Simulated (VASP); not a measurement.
# N (P2_12_12_1) in VASP: single point with PBEsol

Aim: the single point of N with PBEsol.

Program: VASP 6.6.1. These are calculated values, not measurements. Logs are shortened: lines on timing, memory, paths and dates and some standing lists are left out, and cuts for length are marked.

### Step 1. The cell of the first run

The typed cell holds 4 atoms: a = 6.025 Å, b = 5.674 Å, c = 5.849 Å, α = 90.00°, β = 90.00°, γ = 90.00°.

### Step 2. Single point, PBEsol, collinear spin, ferromagnetic start (strain +0.0300 x Voigt [1, -1, 0, 0, 0, 0])

File INCAR:

```
PREC = Accurate ; ENCUT = 520
EDIFF = 1E-7 ; ISMEAR = 0
SIGMA = 0.05 ; LREAL = False
LASPH = True ; NELM = 150
ALGO = Normal ; ISIF = 2
LWAVE = False ; LCHARG = True
ISPIN = 2 ; MAGMOM = 3.24 3.24 3.24 3.24
LORBIT = 11 ; GGA = PS
LELF = True ; LVHAR = True
NBANDS = 22
```

File KPOINTS:

```
Automatic mesh
0
Gamma
  4 4 4
```

File POSCAR:

```
N
1.0
    6.0248379030      0.0000000000      0.0000000000
    0.0000000000      5.6738764718      0.0000000000
    0.0000000000      0.0000000000      5.8493571874
N
4
Direct
    0.0000638858      0.0000638858      0.0000638858
    0.4999361142      0.9999361142      0.5000638858
    0.5000638858      0.4999361142      0.9999361142
    0.9999361142      0.5000638858      0.4999361142
```

Potentials or basis: VASP PAW PBE potentials, release 64 (N).

Launch:

```sh
cat potpaw_PBE.64/N/POTCAR > POTCAR
mpirun -np 1 vasp_std > vasp.out
```

OUTCAR:

```text
PREC = Accurate
   ENCUT = 520
   EDIFF = 1E-7
   ISMEAR = 0
   LREAL = False
   LASPH = True
   NELM = 150
   ISIF = 2
   ISPIN = 2
   LORBIT = 11
   GGA = PS

 ion  position               nearest neighbor table
   1  0.000  0.000  0.000-
   2  0.500  1.000  0.500-
   3  0.500  0.500  1.000-
   4  1.000  0.500  0.500-

  LATTYP: Found a simple orthorhombic cell.
 ALAT       =     5.6738764718
 B/A-ratio  =     1.0309278350
 C/A-ratio  =     1.0618556701

  Lattice vectors:

 A1 = (   0.0000000000,   5.6738764718,   0.0000000000)
 A2 = (   0.0000000000,   0.0000000000,   5.8493571874)
 A3 = (   6.0248379030,   0.0000000000,   0.0000000000)

Analysis of symmetry for initial positions (statically):
=====================================================================
 Subroutine PRICEL returns:
 Original cell was already a primitive cell.

 Routine SETGRP: Setting up the symmetry group for a
 simple orthorhombic supercell.

 Subroutine GETGRP returns: Found  4 space group operations
 (whereof  1 operations were pure point group operations)
 out of a pool of  8 trial point group operations.

The static configuration has the point symmetry C_1 .
 The point group associated with its full space group is D_2 .

Analysis of symmetry for dynamics (positions and initial velocities):
=====================================================================
 Subroutine PRICEL returns:
 Original cell was already a primitive cell.

 Routine SETGRP: Setting up the symmetry group for a
 simple orthorhombic supercell.

 Subroutine GETGRP returns: Found  4 space group operations
 (whereof  1 operations were pure point group operations)
 out of a pool of  8 trial point group operations.

The dynamic configuration has the point symmetry C_1 .
 The point group associated with its full space group is D_2 .

Analysis of structural, dynamic, and magnetic symmetry:
=====================================================================
 Subroutine PRICEL returns:
 Original cell was already a primitive cell.

 Routine SETGRP: Setting up the symmetry group for a
 simple orthorhombic supercell.

 Subroutine GETGRP returns: Found  4 space group operations
 (whereof  1 operations were pure point group operations)
 out of a pool of  8 trial point group operations.

The overall configuration has the point symmetry C_1 .
 The point group associated with its full space group is D_2 .
[... 127 lines left out ...]
   LORBIT       =     11    0 simple, 1 ext, 2 COOP (PROOUT), +10 PAW based schemes
   GGA     = PS    functional components
   LHFCALC =     F    Hartree Fock is set to
   AEXX    =    0.0000 exact exchange contribution
   IVDW    =     0    specifies the selected vdW correction
   LEPSILON=     F    determine dielectric tensor
   LRPA    =     F    only Hartree local field effects (RPA)
 spin polarized calculation
 Gauss-broadening in eV      SIGMA  =   0.05
  energy-cutoff  :      520.00
  volume of cell :      199.96
 maximum number of plane-waves:      5402
 NGX is ok and might be reduce to    48

 number of electron      20.0000002 magnetization      11.9999912

 Free energy of the ion-electron system (eV)
  ---------------------------------------------------
  ext. energy  EPLUGINS =         0.00000000
  ---------------------------------------------------
  free energy    TOTEN  =       -12.75961945 eV

  energy without entropy =      -12.75961945  energy(sigma->0) =      -12.75961945

 E-fermi :  -6.0975     XC(G=0):  -4.3507

 val. band max:       -6.3607877366   @ k =   0.0000   0.0000   0.0000
 cond. band min:      -3.0279117926   @ k =   0.5000   0.5000   0.5000
 fundamental gap:      3.3328759440
 Fermi energy:        -6.0975197472

 spin component 1

 k-point     1 :       0.0000    0.0000    0.0000
  band No.  band energies     occupation
      1     -18.1471      1.00000
      2     -18.0401      1.00000
      3     -18.0305      1.00000
      4     -18.0228      1.00000
      5      -6.8632      1.00000
      6      -6.8552      1.00000
[... 589 lines left out ...]
     21       5.0407      0.00000
     22       5.0411      0.00000

 [... further k-points ...]

 spin component 2

 k-point     1 :       0.0000    0.0000    0.0000
  band No.  band energies     occupation
      1     -13.6381      1.00000
      2     -13.4432      1.00000
      3     -13.4279      1.00000
      4     -13.4152      1.00000
      5      -2.9140      0.00000
      6      -2.8852      0.00000
[... 589 lines left out ...]
     21       6.1715      0.00000
     22       6.1720      0.00000

 [... further k-points ...]

------------------------ aborting loop because EDIFF is reached ----------------------------------------

  FORCE on cell =-STRESS in cart. coord.  units (eV):
  Direction    XX          YY          ZZ          XY          YZ          ZX
  --------------------------------------------------------------------------------------
  -------------------------------------------------------------------------------------
  Total        0.0021341      0.0111080      0.0085888      0.0000000      0.0000000      0.0000000
  in kB        0.0170999      0.0890044      0.0688190      0.0000000      0.0000000      0.0000000
  external PRESSURE =       0.0583078 kB  Pullay stress =       0.0000000 kB

 VOLUME and BASIS-vectors are now :
 -----------------------------------------------------------------------------
  energy-cutoff  :      520.00
  volume of cell :      199.96
      direct lattice vectors                 reciprocal lattice vectors
     6.024837903  0.000000000  0.000000000     0.165979569  0.000000000  0.000000000
     0.000000000  5.673876472  0.000000000     0.000000000  0.176246347  0.000000000
     0.000000000  0.000000000  5.849357187     0.000000000  0.000000000  0.170958956

 POSITION                                       TOTAL-FORCE (eV/Angst)
 -----------------------------------------------------------------------------------
      0.00038      0.00036      0.00037        -0.000014     -0.000009     -0.000010
      3.01203      5.67351      2.92505         0.000014      0.000009     -0.000010
      3.01280      2.83658      5.84898        -0.000014      0.000009      0.000010
      6.02445      2.83730      2.92430         0.000014     -0.000009      0.000010
 -----------------------------------------------------------------------------------
    total drift:                                0.000000      0.000000      0.000000

  FREE ENERGIE OF THE ION-ELECTRON SYSTEM (eV)
  ---------------------------------------------------
  free  energy   TOTEN  =       -12.7596194496 eV

  energy  without entropy=      -12.7596194496  energy(sigma->0) =      -12.75961945

 total charge

# of ion       s       p       d       tot
------------------------------------------
    1        1.360   1.907   0.000   3.268
    2        1.360   1.907   0.000   3.268
    3        1.360   1.907   0.000   3.268
    4        1.360   1.907   0.000   3.268
--------------------------------------------------
tot          5.441   7.630   0.000  13.071

 magnetization (x)

# of ion       s       p       d       tot
------------------------------------------
    1        0.035   1.907   0.000   1.943
    2        0.035   1.907   0.000   1.943
    3        0.035   1.907   0.000   1.943
    4        0.035   1.907   0.000   1.943
--------------------------------------------------
tot          0.141   7.630   0.000   7.771
```

Run time: 1.7 min. Hardware: 1 thread of AMD EPYC 9R45 (Zen 5), shared host; peak memory 0.4 GiB.

What came out:

```yaml
Free_energy: -12.7596 eV
Pressure: 0.0 GPa
Band_gap_on_the_k_mesh: 3.33 eV
Net_moment: 12.00 μB per cell
Site_moments: N +1.94 μB
Valence_electrons_inside_the_program's_atomic_spheres: N 3.27
```

Levels at points of the mesh, in eV from the valence-band top:
Spin up:
```csv
k point,band 13,band 14,band 15,band 16,band 17,band 18,band 19,band 20
"(0.00, 0.00, 0.00)",-0.14,-0.01,0.00,0.00,7.00,10.56,10.66,10.77
"(0.50, 0.00, 0.00)",-0.08,-0.08,-0.07,-0.07,8.20,8.20,11.22,11.22
"(0.00, 0.50, 0.00)",-0.11,-0.11,-0.10,-0.10,8.34,8.34,11.23,11.23
"(0.50, 0.50, 0.00)",-0.06,-0.06,-0.06,-0.06,9.35,9.35,9.35,9.35
"(0.00, 0.00, 0.50)",-0.10,-0.10,-0.08,-0.08,8.27,8.27,11.22,11.22
"(0.50, 0.00, 0.50)",-0.08,-0.08,-0.08,-0.08,9.28,9.28,9.28,9.28
"(0.00, 0.50, 0.50)",-0.05,-0.05,-0.05,-0.05,9.40,9.40,9.40,9.40
"(0.50, 0.50, 0.50)",-0.04,-0.04,-0.04,-0.04,10.22,10.22,10.22,10.22
```
Spin down:
```csv
k point,band 1,band 2,band 3,band 4,band 5,band 6,band 7,band 8
"(0.00, 0.00, 0.00)",-7.28,-7.08,-7.07,-7.05,3.45,3.48,3.51,4.09
"(0.50, 0.00, 0.00)",-7.18,-7.18,-7.06,-7.06,3.77,3.77,3.80,3.80
"(0.00, 0.50, 0.00)",-7.17,-7.17,-7.07,-7.07,3.80,3.80,3.83,3.83
"(0.50, 0.50, 0.00)",-7.12,-7.12,-7.12,-7.12,3.63,3.63,3.63,3.63
"(0.00, 0.00, 0.50)",-7.17,-7.17,-7.07,-7.07,3.77,3.77,3.83,3.83
"(0.50, 0.00, 0.50)",-7.12,-7.12,-7.12,-7.12,3.65,3.65,3.65,3.65
"(0.00, 0.50, 0.50)",-7.12,-7.12,-7.12,-7.12,3.60,3.60,3.60,3.60
"(0.50, 0.50, 0.50)",-7.12,-7.12,-7.12,-7.12,3.33,3.33,3.33,3.33
```

Caveat: the cell differs from its parent crystal (strain +0.0300 x Voigt [1, -1, 0, 0, 0, 0]); the nearest neighbours stand farther apart than a usual bond; the PAW data sets were made with another functional, which shifts forces and pressure a little; this functional lacks dispersion, which binds layers or chains, so the pressure and a relaxed spacing across them are unreliable. A k mesh can miss the band edges.
